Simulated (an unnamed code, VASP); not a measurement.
Given: the input of a run of the unnamed code on Tl.

The input input.yaml:

```yaml
crystal:
  lattice:
    - [3.456, 0.0, 0.0]
    - [-1.728, 2.9929837955, 0.0]
    - [0.0, 0.0, 5.525]
  atoms:
    - { symbol: Tl, position: [0.6666666667, 0.3333333333, 0.75] }
    - { symbol: Tl, position: [0.3333333333, 0.6666666667, 0.25] }
hamiltonian:
  xc: pbesol
  pseudopotentials: { kind: paw }
kpoints:
  mp_grid: { grid: [9, 9, 5] }
scf:
  occupations: { method: fermi_dirac, width: 0.05 }
output:
  forces: true
  stress: true
  eigenvalues: true
relax:
  f_tol: 0.01
  max_steps: 40
  cell: { stress_tol: 0.05 }
```

Potentials or basis: unnamed-code PAW.

Run with:

```bash
$ dft run input.yaml --threads 2 --pin off --max-ram 5632MiB --backend cpu --events-out ev --progress --plain --runs-dir out
```

Translate it to VASP 6.6.1. Potentials there: VASP PAW PBE potentials, release 64 (Tl_d).

As run (the cutoff follows the program's own potentials):

File INCAR:

```
  ALGO = Normal
  EDIFF = 1E-6
  EDIFFG = -0.01
  ENCUT = 600
  GGA = PS
  IBRION = 2
  ISIF = 3
  ISMEAR = -1
  LASPH = True
  LCHARG = False
  LREAL = False
  LWAVE = False
  NELM = 100
  NSW = 60
  PREC = Accurate
  SIGMA = 0.05
```

Contents of KPOINTS:

```
k-points
0
Gamma
  9 9 5
```

File POSCAR:

```
Tl
1.0
    3.4560000000      0.0000000000      0.0000000000
   -1.7280000000      2.9929837955      0.0000000000
    0.0000000000      0.0000000000      5.5250000000
Tl
2
Direct
    0.6666666667      0.3333333333      0.7500000000
    0.3333333333      0.6666666667      0.2500000000
```

Potentials or basis: VASP PAW PBE potentials, release 64 (Tl_d).

Run with:

```bash
$ cat potpaw_PBE.64/Tl_d/POTCAR > POTCAR
$ mpirun -np 1 vasp_std > vasp.out
```

Both were run:

|  | VASP | unnamed code | unnamed code less VASP |
| --- | --- | --- | --- |
| gap on the k mesh at the Fermi level, each at its own relaxed structure (eV) | none | none | - |
| relaxed volume (Å³/atom) | 28.62 | 28.64 | +0.028 |
| relaxed length of the cell vector where the two differ most in proportion (Å) | 3.402 | 3.403 | +0.0011 |

VASP's potentials were made for PBE, not for PBEsol. A gap of «none» marks a metal or a gap that the smearing closes.

Neither program's run includes spin-orbit coupling. Noted on the unnamed code's run: the plane-wave basis is chosen anew once the cell has moved, so the energies of steps on either side of that aren't comparable.

How long it took:

|  | unnamed code | VASP |
| --- | --- | --- |
| wall time | 7 s | not given |
| run on | 2 threads | 1 core |
| processor | Arm Neoverse V1 | Intel Xeon Platinum 8488C (Sapphire Rapids) |
| launch command | `dft run input.yaml --threads 2 --pin off --max-ram 5632MiB --backend cpu --events-out ev --progress --plain --runs-dir out` | `mpirun -np 1 vasp_std > vasp.out` |

Each run was timed once on a host shared with other jobs, which can slow it. The unnamed code's time covers its whole relaxation, of 6 steps. The unnamed code was a development build.
